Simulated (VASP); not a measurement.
# HBr (Cmc2_1) in VASP: a series of runs, part 2 of 2

VASP 6.6.1.

### 3 Relaxation of cell and atoms, PBE+D3(BJ)

This run uses another cell than the first one, of 23.99 Å³/atom.

INCAR

```
PREC     = Accurate       # precision mode
ENCUT    = 600            # plane-wave cutoff, eV
EDIFF    = 1E-7           # SCF threshold, eV
ISMEAR   = 0              # smearing method
SIGMA    = 0.02           # smearing width, eV
LREAL    = False          # projectors in reciprocal space
LASPH    = True           # aspherical terms in the spheres
NELM     = 100            # most SCF steps
ALGO     = Normal         # electronic algorithm
ISIF     = 3              # what is computed and relaxed
LWAVE    = False          # write WAVECAR
LCHARG   = False          # write CHGCAR
GGA      = PE             # functional
IVDW     = 12             # dispersion correction
IBRION   = 2              # ionic algorithm
NSW      = 70             # ionic steps
EDIFFG   = -0.02          # ionic threshold
```

KPOINTS

```
Automatic mesh
0
Gamma
  6 6 4
```

POSCAR

```
HBr
1.0
    3.2539240000     -2.7044310000      0.0000000000
    3.2539240000      2.7044310000      0.0000000000
    0.0000000000      0.0000000000      5.4523060000
H Br
2 2
Direct
    0.9440700000      0.0559300000      0.6817120000
    0.0559300000      0.9440700000      0.1817120000
    0.7513660000      0.2486340000      0.4972880000
    0.2486340000      0.7513660000      0.9972880000
```

Potentials or basis: VASP PAW PBE potentials, release 64 (H, Br).

The run is started by

```bash
$ cat potpaw_PBE.64/H/POTCAR potpaw_PBE.64/Br/POTCAR > POTCAR
$ mpirun -np 1 vasp_std > vasp.out
```

OUTCAR:

```text
PREC = Accurate
   ENCUT = 600
   EDIFF = 1E-7
   ISMEAR = 0
   LREAL = False
   LASPH = True
   NELM = 100
   ISIF = 3
   GGA = PE
   IVDW = 12
   IBRION = 2
   NSW = 70
   EDIFFG = -0.02
 IVDW          = 12

 ion  position               nearest neighbor table
   1  0.944  0.056  0.682-   3 1.45
   2  0.056  0.944  0.182-   4 1.45
   3  0.751  0.249  0.497-   1 1.45
   4  0.249  0.751  0.997-   2 1.45

  LATTYP: Found a base centered orthorhombic cell.
 ALAT       =     5.4088620000
 B/A-ratio  =     1.2031824809
 C/A-ratio  =     1.0080320038

  Lattice vectors:

 A1 = (  -3.2539240000,  -2.7044310000,   0.0000000000)
 A2 = (   3.2539240000,  -2.7044310000,   0.0000000000)
 A3 = (   0.0000000000,   0.0000000000,   5.4523060000)

Analysis of symmetry for initial positions (statically):
=====================================================================
 Subroutine PRICEL returns:
 Original cell was already a primitive cell.

 Routine SETGRP: Setting up the symmetry group for a
 base centered orthorhombic supercell.

 Subroutine GETGRP returns: Found  4 space group operations
 (whereof  2 operations were pure point group operations)
 out of a pool of  8 trial point group operations.

The static configuration has the point symmetry C_1h.
 The point group associated with its full space group is C_2v.

Analysis of symmetry for dynamics (positions and initial velocities):
=====================================================================
 Subroutine PRICEL returns:
 Original cell was already a primitive cell.

 Routine SETGRP: Setting up the symmetry group for a
 base centered orthorhombic supercell.

 Subroutine GETGRP returns: Found  4 space group operations
 (whereof  2 operations were pure point group operations)
 out of a pool of  8 trial point group operations.

The dynamic configuration has the point symmetry C_1h.
 The point group associated with its full space group is C_2v.

 Subroutine INISYM returns: Found  4 space group operations
 (whereof  2 operations are pure point group operations),
 and found     1 'primitive' translations

[... 115 lines left out ...]
   IALGO  =     38    algorithm
   IMIX   =      4    mixing-type and parameters
     AMIX     =   0.40;   BMIX     =  1.00
     AMIX_MAG =   1.60;   BMIX_MAG =  1.00
  volume/ion in A,a.u.               =      23.99       161.89
  Fermi-wavevector in a.u.,A,eV,Ry     =   0.901053  1.702743 11.046522  0.811896
  Thomas-Fermi vector in A             =   2.024086
   LORBIT       =      0    0 simple, 1 ext, 2 COOP (PROOUT), +10 PAW based schemes
   GGA     = PE    functional components
   LHFCALC =     F    Hartree Fock is set to
   AEXX    =    0.0000 exact exchange contribution
   IVDW    =    12    specifies the selected vdW correction
   LEPSILON=     F    determine dielectric tensor
   LRPA    =     F    only Hartree local field effects (RPA)
 conjugate gradient relaxation of ions
 non-spin polarized calculation
 Gauss-broadening in eV      SIGMA  =   0.02
  energy-cutoff  :      600.00
  volume of cell :       95.96
 maximum number of plane-waves:      3222
 NGX is ok and might be reduce to    36
   NGX = 17   NGY = 17   NGZ = 21

--------------------------------------- Ionic step        1  -------------------------------------------

 number of electron      16.0000001 magnetization

 Free energy of the ion-electron system (eV)
  ---------------------------------------------------
  ext. energy  EPLUGINS =         0.00000000
  ---------------------------------------------------
  free energy    TOTEN  =       -11.03452767 eV

  energy without entropy =      -11.03452767  energy(sigma->0) =      -11.03452767

------------------------ aborting loop because EDIFF is reached ----------------------------------------

 Edisp (eV)   -0.40910

 E8    (eV) :    -0.1473
[... 327 lines left out ...]
--------------------------------------- Ionic step        9  -------------------------------------------

 number of electron      15.9999999 magnetization

 Free energy of the ion-electron system (eV)
  ---------------------------------------------------
  ext. energy  EPLUGINS =         0.00000000
  ---------------------------------------------------
  free energy    TOTEN  =       -11.01400082 eV

  energy without entropy =      -11.01400082  energy(sigma->0) =      -11.01400082

 E-fermi :  -1.6809     XC(G=0):  -7.2764

 val. band max:       -1.8257030950   @ k =   0.0000   0.0000   0.0000
 cond. band min:       2.8961751447   @ k =   0.0000   0.0000   0.0000
 fundamental gap:      4.7218782397
 Fermi energy:        -1.6809312935

 k-point     1 :       0.0000    0.0000    0.0000
  band No.  band energies     occupation
      1     -16.0107      2.00000
      2     -15.2215      2.00000
      3      -6.6218      2.00000
      4      -5.7779      2.00000
      5      -2.3229      2.00000
      6      -2.2402      2.00000
      7      -2.1987      2.00000
      8      -1.8257      2.00000
      9       2.8962      0.00000
     10       3.8134      0.00000
     11       4.9762      0.00000
     12       6.3217      0.00000
[... 331 lines left out ...]
 k-point    24 :       0.5000    0.3333    0.2500
  band No.  band energies     occupation
      1     -15.6684      2.00000
      2     -15.3237      2.00000
      3      -6.3653      2.00000
      4      -6.1044      2.00000
      5      -3.4832      2.00000
      6      -2.9363      2.00000
      7      -2.6145      2.00000
      8      -2.4064      2.00000
      9       3.5023      0.00000
     10       4.6693      0.00000
     11       5.9327      0.00000
     12       6.9505      0.00000

 [... further k-points ...]

------------------------ aborting loop because EDIFF is reached ----------------------------------------

 Edisp (eV)   -0.44370

 E8    (eV) :    -0.1608
[... 27 lines left out ...]
  FREE ENERGIE OF THE ION-ELECTRON SYSTEM (eV)
  ---------------------------------------------------
  free  energy   TOTEN  =       -11.4576999147 eV

  energy  without entropy=      -11.4576999147  energy(sigma->0) =      -11.45769991

 reached required accuracy - stopping structural energy minimisation
```

OSZICAR:

```text
N       E                     dE             d eps       ncg     rms          rms(c)
DAV:   1     0.949615763224E+02    0.94962E+02   -0.67184E+03   936   0.119E+03
[... 81 lines left out ...]
       N       E                     dE             d eps       ncg     rms          rms(c)
DAV:   1    -0.110147167346E+02   -0.64570E-02   -0.29771E-01   936   0.387E+00    0.520E-01
DAV:   2    -0.110144429145E+02    0.27382E-03   -0.11955E-02  1096   0.917E-01    0.109E-01
DAV:   3    -0.110140647315E+02    0.37818E-03   -0.63149E-04  1076   0.167E-01    0.623E-02
DAV:   4    -0.110140012510E+02    0.63481E-04   -0.19243E-04  1076   0.925E-02    0.337E-02
DAV:   5    -0.110140005742E+02    0.67680E-06   -0.91342E-06  1060   0.251E-02    0.428E-03
DAV:   6    -0.110140007318E+02   -0.15762E-06   -0.33573E-07  1084   0.478E-03    0.132E-03
DAV:   7    -0.110140008241E+02   -0.92330E-07   -0.46859E-08   612   0.182E-03
   9 F= -.11457700E+02 E0= -.11457700E+02  d E =-.163833E-03
```

Run time: 2.4 min. Hardware: 1 thread of Intel Xeon 6975P-C (Granite Rapids), shared host; peak memory 0.28 GiB.

Results:

```
Free energy                           : -11.4577 eV
Relaxed volume                        : 22.43 Å³/atom
Relaxed cell                          : a = 4.142 Å, b = 4.142 Å, c = 5.328 Å, α = 90.00°, β = 90.00°, γ = 78.93°
Space group after relaxing (to 0.1 Å) : Cmc2_1 (No. 36)
Energy gained by relaxing             : 3.5 meV/atom
Ionic steps                           : 9
Pressure after relaxing               : 0.0 GPa
Band gap on the k mesh                : 4.72 eV
Dispersion energy per atom            : -0.111 eV
```

Step by step:
```csv
step,energy change (eV),largest force (eV/Å),pressure (GPa),volume (Å³)
1,0.0000,0.2950,0.16,95.96
2,0.0017,0.3298,-0.94,96.29
3,-0.0038,0.0464,-0.35,96.11
4,-0.0055,0.0430,-0.32,95.50
5,-0.0098,0.0355,-0.21,93.70
6,-0.0139,0.0491,0.08,90.15
7,-0.0139,0.0540,0.11,89.79
8,-0.0105,0.2488,-0.47,89.37
9,-0.0141,0.0020,0.01,89.71
```

Final structure:
```yaml
crystal:
  lattice:
    - [3.19755, -2.63276, 0.00000]
    - [3.19755, 2.63276, 0.00000]
    - [0.00000, 0.00000, 5.32839]
  atoms:
    - { symbol: H, position: [0.94858, 0.05142, 0.68763] }
    - { symbol: H, position: [0.05142, 0.94858, 0.18763] }
    - { symbol: Br, position: [0.75153, 0.24847, 0.49137] }
    - { symbol: Br, position: [0.24847, 0.75153, 0.99137] }
```

Levels at points of the mesh, in eV from the valence-band top:
| k point | band 6 | band 7 | band 8 | band 9 | band 10 | band 11 |
| --- | --- | --- | --- | --- | --- | --- |
| (0.00, 0.00, 0.00) | -0.41 | -0.37 | 0.00 | 4.72 | 5.64 | 6.80 |
| (0.50, 0.00, 0.00) | -1.21 | -0.53 | -0.46 | 6.59 | 7.05 | 8.77 |
| (0.50, 0.50, 0.00) | -0.83 | -0.68 | -0.46 | 5.02 | 5.24 | 6.81 |
| (0.00, 0.00, 0.50) | -0.99 | -0.20 | -0.20 | 6.92 | 6.92 | 7.89 |
| (0.50, 0.00, 0.50) | -0.88 | -0.28 | -0.28 | 5.55 | 5.55 | 8.21 |
| (0.50, 0.50, 0.50) | -1.30 | -1.18 | -1.18 | 6.58 | 6.58 | 8.83 |

A k mesh can miss the band edges.
